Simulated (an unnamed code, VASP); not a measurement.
## BiB2Sb: VASP beside the unnamed code

Contents of POSCAR:

```
BiB2Sb
1.0
    3.7932038829      0.0000000000      0.0000000000
    0.0000000000      3.7932038829      0.0000000000
    0.0000000000      0.0000000000      5.3645596203
Sb B Bi
1 2 1
Direct
    0.0000000000      0.0000000000      0.0000000000
    0.0000000000      0.5000000000      0.7618180387
    0.5000000000      0.0000000000      0.2381819613
    0.5000000000      0.5000000000      0.5000000000
```

The input INCAR.step1:

```
SYSTEM = BiB2Sb
PREC = Accurate
ENCUT = 550
ISMEAR = 0
SIGMA = 0.01
LREAL = .FALSE.
LASPH = .TRUE.
NELM = 120
NBANDS = 21
GGA = PE
ALGO = Normal
EDIFF = 1E-5
LWAVE = .TRUE.
LCHARG = .FALSE.
GGA_COMPAT = .FALSE.
```

File INCAR.step2:

```
SYSTEM = BiB2Sb
PREC = Accurate
ENCUT = 550
EDIFF = 1E-6
ISMEAR = 0
SIGMA = 0.01
LREAL = .FALSE.
LASPH = .TRUE.
NELM = 120
ALGO = Normal
ISIF = 2
LWAVE = .FALSE.
LCHARG = .FALSE.
METAGGA = R2SCAN
LMIXTAU = .TRUE.
NBANDS = 21
ISTART = 1
GGA_COMPAT = .FALSE.
```

KPOINTS

```
Automatic mesh
0
G
  6 6 4
  0 0 0
```

Input for the unnamed code:

```yaml
crystal:
  lattice:
    - [3.7932038829, 0.0, 0.0]
    - [0.0, 3.7932038829, 0.0]
    - [0.0, 0.0, 5.3645596203]
  atoms:
    - { symbol: Sb, position: [0.0, 0.0, 0.0] }
    - { symbol: B, position: [0.0, 0.5, 0.7618180387] }
    - { symbol: Bi, position: [0.5, 0.5, 0.5] }
    - { symbol: B, position: [0.5, 0.0, 0.2381819613] }
kpoints:
  mp_grid: { grid: [6, 6, 4] }
hamiltonian:
  xc: r2scan
scf:
  occupations: { method: fixed }
output:
  optics:
    e_range: [0, 12]
    de: 0.05
    sigma: 0.1
    bands: { spectra_wanted_up_to: 12 }
```

Alike in both runs: task single point; functional r2SCAN; k mesh 6 × 6 × 4; no spin polarisation.

|  | VASP | unnamed code |
| --- | --- | --- |
| version | VASP 6.6.1 | unnamed code |
| potentials or method | VASP PAW PBE potentials, release 64 (Sb, B, Bi_d) | plane waves, PAW |
| plane-wave cutoff (eV) | 550 | 500 |
| occupations | gaussian, width 0.01 eV | fixed |
| valence electrons in the cell | 26 | 36 |

```tsv
	VASP	unnamed code	unnamed code less VASP
gap on the k mesh at the Fermi level (eV)	0.75	0.75	0.000
```

VASP's potentials were made for PBE, not for r2SCAN. VASP's potentials hold 26 valence electrons a cell and the unnamed code's 36, so a difference there can come from the potentials and not from the codes.

Spin-orbit coupling is off throughout.

Time and hardware:

|  | VASP | unnamed code |
| --- | --- | --- |
| wall time | not given | 31 s |
| run on | 1 core | 4 threads |
| processor | Intel Xeon 8481C | Arm Neoverse V1 |
| launch command | `mpirun -np 1 vasp_std > vasp.out` | `dft run input.yaml --threads 4 --pin off --max-ram 3686MiB --backend cpu --events-out ev --progress --plain --runs-dir out` |

Each time is that of a single run on a host shared with other jobs, which can slow it. A run may also have computed things that aren't shown. The unnamed code was a development build. These times show the scale of the cost.
